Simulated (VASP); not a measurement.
Wanted: the native input for a VASP 6.6.1 run.

```
Task                   : single point
Functional             : PBE
Potentials or basis    : VASP PAW PBE potentials, release 64 (Co, Si)
Cutoff                 : 520 eV
k mesh                 : 17 × 17 × 17
Occupations            : fermi-dirac, width 0.05 eV
Spin                   : no spin polarisation
Dipole correction      : no
Further INCAR settings : ALGO = Normal; EDIFF = 1e-07; NBANDS = 14
```

The structure of CoSi (rocksalt type) lies in POSCAR:

```
CoSi
1.0
    0.0000000000      1.9902439732      1.9902439732
    1.9902439732      0.0000000000      1.9902439732
    1.9902439732      1.9902439732      0.0000000000
Co Si
1 1
Direct
    0.0000000000      0.0000000000      0.0000000000
    0.5000000000      0.5000000000      0.5000000000
```

The input as run:

INCAR

```
PREC = Accurate
ENCUT = 520
EDIFF = 1E-7
ISMEAR = -1
SIGMA = 0.05
LREAL = F
LASPH = T
NELM = 80
ALGO = Normal
ISIF = 2
LWAVE = F
LCHARG = F
GGA = PE
NBANDS = 14
```

KPOINTS

```
Automatic mesh
0
Gamma
  17 17 17
```

Potentials or basis: VASP PAW PBE potentials, release 64 (Co, Si).

The run is started by

```sh
$ cat potpaw_PBE.64/Co/POTCAR potpaw_PBE.64/Si/POTCAR > POTCAR
$ mpirun -np 1 vasp_std > vasp.out
```

It gave:

```yaml
Pressure: 213.4 GPa
Band_gap_on_the_k_mesh: zero (an odd number of electrons rules out a gap without spin polarisation)
```

Caveat: the cell stands under pressure; the run has no spin polarisation.

Wall time 33 s on 1 thread of Intel Xeon 8259CL, with other jobs on the host, peak memory 0.17 GiB.
